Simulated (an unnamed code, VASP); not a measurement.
**Two plane-wave programs on Ca3As**

```
Ca As
1.0
     6.75137    0.00000    0.00000
    -3.37568    5.84686    0.00000
     0.00000    0.00000    5.41901
Ca As
6 2
Direct
  0.83300 0.66600 0.25000
  0.16700 0.83300 0.75000
  0.33400 0.16700 0.25000
  0.16700 0.33400 0.75000
  0.83300 0.16700 0.25000
  0.66600 0.83300 0.75000
  0.33333 0.66667 0.25000
  0.66667 0.33333 0.75000
```

Alike in both runs: task relaxation of cell and atoms; functional PBE; k mesh 3 × 3 × 4; occupations gaussian, width 0.1 eV; no spin polarisation.

```csv
,VASP,unnamed code
version,VASP 6.6.1,unnamed code
potentials or method,"VASP PAW PBE potentials, release 64 (Ca_sv, As)","scalar-relativistic, plane waves, PAW"
plane-wave cutoff (eV),600,420
valence electrons in the cell,70,90
```

|  | VASP | unnamed code | unnamed code less VASP |
| --- | --- | --- | --- |
| gap on the k mesh at the Fermi level, each at its own relaxed structure (eV) | none | none | - |
| relaxed volume (Å³/atom) | 28.92 | 28.69 | -0.230 |
| relaxed length of the cell vector where the two differ most in proportion (Å) | 5.655 | 5.626 | -0.0290 |

A gap of «none» marks a metal or a gap that the smearing closes. VASP's potentials hold 70 valence electrons a cell and the unnamed code's 90, so a difference there can come from the potentials and not from the codes.

Run times:

|  | VASP | unnamed code |
| --- | --- | --- |
| wall time | not given | 19 s |
| run on | 1 core | 1 thread |
| processor | AMD EPYC 9755 | Intel Xeon 6975P-C (Granite Rapids) |
| launch command | `mpirun -np 1 vasp_std > vasp.out` | `dft run input.yaml --threads 1 --pin off --max-ram 2560MiB --backend cpu --events-out ev --progress --plain --runs-dir out` |

Each run was timed once on a host shared with other jobs, which can slow it. The unnamed code's time covers its whole relaxation, of 5 steps. The unnamed code was a development build.
